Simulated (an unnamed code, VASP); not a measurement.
## One calculation of KB3H8, two programs

```xyz
24
Lattice="3.6257 -3.9341 0.0000 3.6257 3.9341 0.0000 0.0000 0.0000 7.9834" Properties=species:S:1:pos:R:3 pbc="T T T"
K     3.6257   -1.2659    5.9876
K     3.6257    1.2659    1.9959
B     3.6257    1.7327    5.0968
B     3.6257   -1.7327    1.1051
B     3.6257   -1.7327    2.8866
B     3.6257    1.7327    6.8784
B     3.6257    3.2579    5.9876
B     3.6257   -3.2579    1.9959
H     2.5955    1.2416    4.6740
H     4.6560   -1.2416    0.6823
H     2.5955   -1.2416    3.3095
H     4.6560    1.2416    7.3012
H     4.6560   -1.2416    3.3095
H     2.5955    1.2416    7.3012
H     4.6560    1.2416    4.6740
H     2.5955   -1.2416    0.6823
H     3.6257    2.8906    4.5718
H     3.6257   -2.8906    0.5801
H     3.6257   -2.8906    3.4116
H     3.6257    2.8906    7.4033
H     6.2312   -0.0149    5.9876
H     1.0203    0.0149    1.9959
H     6.2312    0.0149    1.9959
H     1.0203   -0.0149    5.9876
```

Alike in both runs: functional PBEsol; k mesh 4 × 4 × 4; occupations fermi-dirac, width 0.02 eV; no spin polarisation.

The unnamed code relaxed the structure, and its values are those at the end. VASP's run is a single point on that final structure, the one shown.

```csv
,VASP,unnamed code
version,VASP 6.6.1,unnamed code
potentials or method,"VASP PAW PBE potentials, release 64 (K_sv, B, H)",PAW plane waves
plane-wave cutoff (eV),520,420
valence electrons in the cell,52,52
```

|  | VASP | unnamed code | unnamed code less VASP |
| --- | --- | --- | --- |
| gap on the k mesh at the Fermi level (eV) | 5.47 | 5.47 | +0.002 |
| pressure (GPa) | 0.0 | 0.0 | 0.00 |
| rms of the force components (eV/Å) | 0.013 | 0.002 | -0.0102 |

VASP's potentials were made for PBE, not for PBEsol, and the unnamed code warns of the same on its side.

Cost of the runs:

|  | unnamed code | VASP |
| --- | --- | --- |
| wall time | 7.6 s | not given |
| run on | 6 threads | 1 core |
| processor | Intel Xeon 6975P-C (Granite Rapids) | AMD EPYC 9R45 (Zen 5) |
| launch command | `dft run input.yaml --threads 6 --pin off --max-ram 14336MiB --backend cpu --events-out ev --progress --plain --runs-dir out` | `mpirun -np 1 vasp_std > vasp.out` |

Each run was timed once on a host shared with other jobs, which can slow it. The unnamed code's time covers its whole relaxation, of 5 steps. The unnamed code was a development build. These times show the scale of the cost.
